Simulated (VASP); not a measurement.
# GaSb (F-43m) in VASP: a series of runs, part 2 of 2

VASP 6.6.1. The steps go on from the part before.

## 4. Single point, LDA

Contents of INCAR:

```
PREC = Accurate ; ENCUT = 500
EDIFF = 1E-6 ; ISMEAR = 0
SIGMA = 0.01 ; LREAL = False
LASPH = True ; NELM = 120
ALGO = Normal ; ISIF = 2
LWAVE = False ; LCHARG = False
NBANDS = 16 ; GGA_COMPAT = False
```

Contents of KPOINTS:

```
regular mesh
0
Gamma
  10 10 10
```

Contents of POSCAR:

```
GaSb
1.0
    0.0000000000      3.0246095680      3.0246095680
    3.0246095680      0.0000000000      3.0246095680
    3.0246095680      3.0246095680      0.0000000000
Ga Sb
1 1
Direct
    0.0000000000      0.0000000000      0.0000000000
    0.2500000000      0.2500000000      0.2500000000
```

Potentials or basis: VASP PAW LDA potentials, release 64 (Ga_d, Sb).

The run is started by

```
$ cat potpaw_LDA.64/Ga_d/POTCAR potpaw_LDA.64/Sb/POTCAR > POTCAR
$ mpirun -np 1 vasp_std > vasp.out
```

OUTCAR:

```text
PREC = Accurate
   ENCUT = 500
   EDIFF = 1E-6
   ISMEAR = 0
   LREAL = False
   LASPH = True
   NELM = 120
   ISIF = 2

 ion  position               nearest neighbor table
   1  0.000  0.000  0.000-   2 2.62   2 2.62   2 2.62   2 2.62
   2  0.250  0.250  0.250-   1 2.62   1 2.62   1 2.62   1 2.62

  LATTYP: Found a face centered cubic cell.
 ALAT       =     6.0492191360

  Lattice vectors:

 A1 = (   0.0000000000,   3.0246095680,   3.0246095680)
 A2 = (   3.0246095680,   0.0000000000,   3.0246095680)
 A3 = (   3.0246095680,   3.0246095680,   0.0000000000)

Analysis of symmetry for initial positions (statically):
=====================================================================
 Subroutine PRICEL returns:
 Original cell was already a primitive cell.

 Routine SETGRP: Setting up the symmetry group for a
 face centered cubic supercell.

 Subroutine GETGRP returns: Found 24 space group operations
 (whereof 24 operations were pure point group operations)
 out of a pool of 48 trial point group operations.

The static configuration has the point symmetry T_d .

Analysis of symmetry for dynamics (positions and initial velocities):
=====================================================================
 Subroutine PRICEL returns:
 Original cell was already a primitive cell.

 Routine SETGRP: Setting up the symmetry group for a
 face centered cubic supercell.

 Subroutine GETGRP returns: Found 24 space group operations
 (whereof 24 operations were pure point group operations)
 out of a pool of 48 trial point group operations.

The dynamic configuration has the point symmetry T_d .

 Subroutine INISYM returns: Found 24 space group operations
 (whereof 24 operations are pure point group operations),
 and found     1 'primitive' translations

----------------------------------------------------------------------------------------

                                     Primitive cell

  volume of cell :      55.3398

  direct lattice vectors                    reciprocal lattice vectors
     0.000000000  3.024609568  3.024609568    -0.165310593  0.165310593  0.165310593
     3.024609568  0.000000000  3.024609568     0.165310593 -0.165310593  0.165310593
     3.024609568  3.024609568  0.000000000     0.165310593  0.165310593 -0.165310593

  length of vectors
     4.277443872  4.277443872  4.277443872     0.286326345  0.286326345  0.286326345

  position of ions in fractional coordinates (direct lattice)
     0.000000000  0.000000000  0.000000000
     0.250000000  0.250000000  0.250000000

  ion indices of the primitive-cell ions
   primitive index   ion index
                 1           1
                 2           2

----------------------------------------------------------------------------------------

 KPOINTS: regular mesh

Automatic generation of k-mesh.
 Grid dimensions read from file:
 generate k-points for:   10   10   10

 Generating k-lattice:

  Cartesian coordinates                     Fractional coordinates (reciprocal lattice)
    -0.016531059  0.016531059  0.016531059     0.100000000  0.000000000  0.000000000
     0.016531059 -0.016531059  0.016531059     0.000000000  0.100000000  0.000000000
     0.016531059  0.016531059 -0.016531059     0.000000000  0.000000000  0.100000000

  Length of vectors
     0.028632635  0.028632635  0.028632635

  Shift w.r.t. Gamma in fractional coordinates (k-lattice)
     0.000000000  0.000000000  0.000000000

 Subroutine IBZKPT returns following result:
 ===========================================

 Found     47 irreducible k-points:

 Following reciprocal coordinates:
            Coordinates               Weight
  0.000000  0.000000  0.000000      1.000000
  0.100000  0.000000  0.000000      8.000000
  0.200000  0.000000  0.000000      8.000000
  0.300000  0.000000  0.000000      8.000000
  0.400000  0.000000  0.000000      8.000000
  0.500000  0.000000  0.000000      4.000000
[... 16 lines left out ...]
  0.300000  0.300000  0.000000      6.000000
  0.400000  0.300000  0.000000     24.000000
 [... further k-points ...]
   k-points           NKPTS =     47   k-points in BZ     NKDIM =     47   number of bands    NBANDS=     16
   number of dos      NEDOS =    301   number of ions     NIONS =      2
   total plane-waves  NPLWV =  32768
   dimension x,y,z NGX =    32 NGY =   32 NGZ =   32
   dimension x,y,z NGXF=    64 NGYF=   64 NGZF=   64
   ions per type =               1   1
   NGX,Y,Z   is equivalent  to a cutoff of  12.44, 12.44, 12.44 a.u.
   NGXF,Y,Z  is equivalent  to a cutoff of  24.87, 24.87, 24.87 a.u.
 SYSTEM =  unknown system
   PREC   = accura    normal or accurate (medium, high low for compatibility)
   ISTART =      0    job   : 0-new  1-cont  2-samecut
   ICHARG =      2    charge: 1-file 2-atom 10-const
   ISPIN  =      1    spin polarized calculation?
   LNONCOLLINEAR =      F non collinear calculations
   LSORBIT =      F    spin-orbit coupling
   LASPH  =      T    aspherical Exc in radial PAW
   ENCUT  =  500.0 eV  36.75 Ry    6.06 a.u.   7.80  7.80  7.80*2*pi/ulx,y,z
   NELM   =    120;   NELMIN=  2; NELMDL= -5     # of ELM steps
   EDIFF  = 0.1E-05   stopping-criterion for ELM
   LREAL  =      F    real-space projection
   EDIFFG = 0.1E-04   stopping-criterion for IOM
   NSW    =      0    number of steps for IOM
   IBRION =     -1    ionic relax: 0-MD 1-quasi-New 2-CG
   NFREE  =      0    steps in history (QN), initial steepest desc. (CG)
   ISIF   =      2    stress and relaxation
   ISYM   =      2    0-nonsym 1-usesym 2-fastsym
   POTIM  = 0.5000    time-step for ionic-motion
   TEBEG  =    0.0;   TEEND  =   0.0 temperature during run
   PSTRESS=    0.0 pullay stress
   NELECT =      18.0000    total number of electrons
   NUPDOWN=      -1.0000    fix difference up-down
   EMIN   =  10.00;   EMAX   =-10.00  energy-range for DOS
   EFERMI =   0.00;   METHOD = LEGACY
   ISMEAR =     0;   SIGMA  =   0.01  broadening in eV -4-tet -1-fermi 0-gaus
   EFERMI_NEDOS =   21; number of points for ismear=-14 and -15
   IALGO  =     38    algorithm
   IMIX   =      4    mixing-type and parameters
     AMIX     =   0.40;   BMIX     =  1.00
     AMIX_MAG =   1.60;   BMIX_MAG =  1.00
  volume/ion in A,a.u.               =      27.67       186.73
  Fermi-wavevector in a.u.,A,eV,Ry     =   1.125865  2.127576 17.246366  1.267572
  Thomas-Fermi vector in A             =   2.262544
   LORBIT       =      0    0 simple, 1 ext, 2 COOP (PROOUT), +10 PAW based schemes
   GGA     = CA    functional components
   LHFCALC =     F    Hartree Fock is set to
   AEXX    =    0.0000 exact exchange contribution
   IVDW    =     0    specifies the selected vdW correction
   LEPSILON=     F    determine dielectric tensor
   LRPA    =     F    only Hartree local field effects (RPA)
 non-spin polarized calculation
 Gauss-broadening in eV      SIGMA  =   0.01
  energy-cutoff  :      500.00
  volume of cell :       55.34
 maximum number of plane-waves:      1422
   NGX = 15   NGY = 15   NGZ = 15

 number of electron      17.9999989 magnetization

 Free energy of the ion-electron system (eV)
  ---------------------------------------------------
  ext. energy  EPLUGINS =         0.00000000
  ---------------------------------------------------
  free energy    TOTEN  =        -8.67216373 eV

  energy without entropy =       -8.67216373  energy(sigma->0) =       -8.67216373

 E-fermi :   5.0987     XC(G=0):  -9.5434

 val. band max:        5.0344815557   @ k =   0.0000   0.0000   0.0000
 cond. band min:       5.1529606067   @ k =   0.0000   0.0000   0.0000
 fundamental gap:      0.1184790510
 Fermi energy:         5.0987191619

 k-point     1 :       0.0000    0.0000    0.0000
  band No.  band energies     occupation
      1     -10.1807      2.00000
      2     -10.1807      2.00000
      3     -10.1807      2.00000
      4     -10.1260      2.00000
      5     -10.1260      2.00000
      6      -6.7226      2.00000
[... 8 lines left out ...]
     15      13.6559      0.00000
     16      13.6559      0.00000
[... 419 lines left out ...]
 k-point    24 :       0.4000    0.3000    0.0000
  band No.  band energies     occupation
      1     -10.2209      2.00000
      2     -10.1601      2.00000
      3     -10.1595      2.00000
      4     -10.1357      2.00000
      5     -10.1230      2.00000
      6      -5.0418      2.00000
[... 8 lines left out ...]
     15      15.3776      0.00000
     16      15.5069      0.00000

 [... further k-points ...]

------------------------ aborting loop because EDIFF is reached ----------------------------------------

  FORCE on cell =-STRESS in cart. coord.  units (eV):
  Direction    XX          YY          ZZ          XY          YZ          ZX
  --------------------------------------------------------------------------------------
  -------------------------------------------------------------------------------------
  Total        0.0566149      0.0566149      0.0566149      0.0000000      0.0000000     -0.0000000
  in kB        1.6390909      1.6390909      1.6390909      0.0000000      0.0000000     -0.0000000
  external PRESSURE =       1.6390909 kB  Pullay stress =       0.0000000 kB

 VOLUME and BASIS-vectors are now :
 -----------------------------------------------------------------------------
  energy-cutoff  :      500.00
  volume of cell :       55.34
      direct lattice vectors                 reciprocal lattice vectors
     0.000000000  3.024609568  3.024609568    -0.165310593  0.165310593  0.165310593
     3.024609568  0.000000000  3.024609568     0.165310593 -0.165310593  0.165310593
     3.024609568  3.024609568  0.000000000     0.165310593  0.165310593 -0.165310593

 POSITION                                       TOTAL-FORCE (eV/Angst)
 -----------------------------------------------------------------------------------
      0.00000      0.00000      0.00000        -0.000000     -0.000000      0.000000
      1.51230      1.51230      1.51230         0.000000      0.000000      0.000000
 -----------------------------------------------------------------------------------
    total drift:                                0.000000      0.000000      0.000001

  FREE ENERGIE OF THE ION-ELECTRON SYSTEM (eV)
  ---------------------------------------------------
  free  energy   TOTEN  =        -8.6721637342 eV

  energy  without entropy=       -8.6721637342  energy(sigma->0) =       -8.67216373
```

OSZICAR:

```text
N       E                     dE             d eps       ncg     rms          rms(c)
DAV:   1     0.838948739392E+02    0.83895E+02   -0.84513E+03  1504   0.138E+03
DAV:   2    -0.195307938999E+01   -0.85848E+02   -0.82741E+02  1840   0.306E+02
DAV:   3    -0.867275552777E+01   -0.67197E+01   -0.67076E+01  1768   0.663E+01
DAV:   4    -0.879841003101E+01   -0.12565E+00   -0.12564E+00  1920   0.102E+01
DAV:   5    -0.880118591923E+01   -0.27759E-02   -0.27759E-02  1872   0.137E+00    0.343E+00
DAV:   6    -0.870942832864E+01    0.91758E-01   -0.72693E-02  2272   0.421E+00    0.199E+00
DAV:   7    -0.867233788649E+01    0.37090E-01   -0.51755E-02  1768   0.175E+00    0.295E-01
DAV:   8    -0.867209124753E+01    0.24664E-03   -0.47725E-03  1864   0.803E-01    0.105E-01
DAV:   9    -0.867216998590E+01   -0.78738E-04   -0.34366E-04  1840   0.159E-01    0.419E-02
DAV:  10    -0.867216184430E+01    0.81416E-05   -0.18549E-05  1984   0.373E-02    0.142E-02
DAV:  11    -0.867216376798E+01   -0.19237E-05   -0.44685E-06  1752   0.194E-02    0.560E-03
DAV:  12    -0.867216373424E+01    0.33739E-07   -0.22255E-07  1064   0.365E-03
   1 F= -.86721637E+01 E0= -.86721637E+01  d E =-.941689E-18
```

Wall time 18 s (1 thread of Intel Xeon (Emerald Rapids), shared host); peak memory 0.18 GiB.

What came out:

* Free energy: -8.6722 eV
* Pressure: 0.2 GPa
* Band gap on the k mesh: 0.12 eV

Levels at points of the mesh, in eV from the valence-band top:
```tsv
k point	band 7	band 8	band 9	band 10	band 11	band 12
(0.00, 0.00, 0.00)	0.00	0.00	0.00	0.12	2.74	2.74
(0.50, 0.00, 0.00)	-6.57	-1.21	-1.21	0.37	3.71	3.71
(0.50, 0.50, 0.00)	-7.01	-2.70	-2.70	0.79	1.10	8.80
```

Caveat: semilocal functionals underestimate gaps, and a narrow one can read as zero; spin-orbit coupling is left out, which moves the levels of the heavy elements.
